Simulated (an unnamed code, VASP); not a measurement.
**CsBr: VASP beside the unnamed code**

```
CELL_PARAMETERS angstrom
0.00000 4.09177 4.09177
4.09177 0.00000 4.09177
4.09177 4.09177 0.00000
ATOMIC_POSITIONS crystal
Cs 0.00000 0.00000 0.00000
Br 0.25000 0.25000 0.25000
```

Alike in both runs: task single point; functional PBE; k mesh 4 × 4 × 4; occupations fermi-dirac, width 0.5 eV; no spin polarisation.

```csv
,VASP,unnamed code
version,VASP 6.6.1,unnamed code
potentials or method,"VASP PAW PBE potentials, release 64 (Cs_sv, Br)",plane waves
plane-wave cutoff (eV),500,420
valence electrons in the cell,16,16
```

|  | VASP | unnamed code | unnamed code less VASP |
| --- | --- | --- | --- |
| pressure (GPa) | 0.1 | 0.1 | -0.01 |

Neither program's run includes spin-orbit coupling.

Time and hardware:

- unnamed code: 0.99 s of wall time on 4 threads of an Intel Xeon Platinum 8259CL (Skylake/Cascade Lake), started by `dft run input.yaml --threads 4 --pin off --max-ram 3686MiB --backend cpu --events-out ev --progress --plain --runs-dir out`.

Each run was timed once on a host shared with other jobs, which can slow it. A run may also have computed things that aren't shown. The unnamed code was a development build.
